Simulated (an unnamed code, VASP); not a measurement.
Na4Pd: VASP beside the unnamed code

INCAR

```
SYSTEM = Na4Pd
PREC = Accurate
ENCUT = 600
EDIFF = 1E-7
ISMEAR = 0
SIGMA = 0.1
LREAL = .False.
LASPH = .True.
NELM = 60
ALGO = Fast
ISIF = 3
LWAVE = .False.
LCHARG = .False.
GGA = PE
IBRION = 2
NSW = 90
EDIFFG = -0.04
```

The input KPOINTS:

```
regular mesh
0
Gamma
  4 4 4
  0 0 0
```

The input POSCAR:

```
Na4Pd
1.0
    4.7581295500      0.0000000000      0.0000000000
    0.0000000000      4.7581295500      0.0000000000
    0.0000000000      0.0000000000      4.7581295500
Na Pd
4 1
Direct
    0.5000000000      0.0000000000      0.0000000000
    0.0000000000      0.5000000000      0.0000000000
    0.0000000000      0.0000000000      0.5000000000
    0.5000000000      0.5000000000      0.5000000000
    0.0000000000      0.0000000000      0.0000000000
```

Input for the unnamed code:

```yaml
crystal:
  lattice:
    - [4.75812955, 0.0, 0.0]
    - [0.0, 4.75812955, 0.0]
    - [0.0, 0.0, 4.75812955]
  atoms:
    - { symbol: Na, position: [0.5, 0.0, 0.0] }
    - { symbol: Na, position: [0.0, 0.5, 0.0] }
    - { symbol: Na, position: [0.0, 0.0, 0.5] }
    - { symbol: Na, position: [0.5, 0.5, 0.5] }
    - { symbol: Pd, position: [0.0, 0.0, 0.0] }
basis:
  ecutwfc: 420
kpoints:
  mp_grid: { grid: [4, 4, 4] }
hamiltonian:
  xc: pbe
scf:
  occupations: { method: gaussian, width: 0.1 }
  lower_state_search: "off"
output:
  forces: true
  stress: true
  eigenvalues: true
relax:
  adjacent_minimum: "off"
  f_tol: 0.04
  max_steps: 70
  cell: { stress_tol: 0.4 }
```

Alike in both runs: task relaxation of cell and atoms; functional PBE; k mesh 4 × 4 × 4; occupations gaussian, width 0.1 eV; no spin polarisation.

```csv
,VASP,unnamed code
version,VASP 6.6.1,unnamed code
potentials or method,"VASP PAW PBE potentials, release 64 (Na_pv, Pd), cutoff 600 eV","scalar-relativistic, plane waves, PAW"
valence electrons in the cell,38,54
```

```tsv
	VASP	unnamed code	unnamed code less VASP
gap on the k mesh at the Fermi level, each at its own relaxed structure (eV)	none	none	-
relaxed volume (Å³/atom)	34.75	34.47	-0.289
relaxed cell length with the largest relative difference (Å)	5.580	5.565	-0.0155
```

A gap of «none» marks a metal or a gap that the smearing closes. VASP's potentials hold 38 valence electrons a cell and the unnamed code's 54, so a difference there can come from the potentials and not from the codes.

Noted on VASP's run: the volume moved by over 15 %.

Run times:

|  | VASP | unnamed code |
| --- | --- | --- |
| wall time | not given | 39 s |
| run on | 1 core | 1 thread |
| processor | Intel Xeon Platinum 8488C (Sapphire Rapids) | Arm Neoverse N1 |
| launch command | `mpirun -np 1 vasp_std > vasp.out` | `dft run input.yaml --threads 1 --pin off --max-ram 2048MiB --backend cpu --events-out ev --progress --plain --runs-dir out` |

Each run was timed once on a shared host, so it is rough. The unnamed code's time covers its whole relaxation, of 9 steps. The unnamed code was a development build. These times show the scale of the cost.
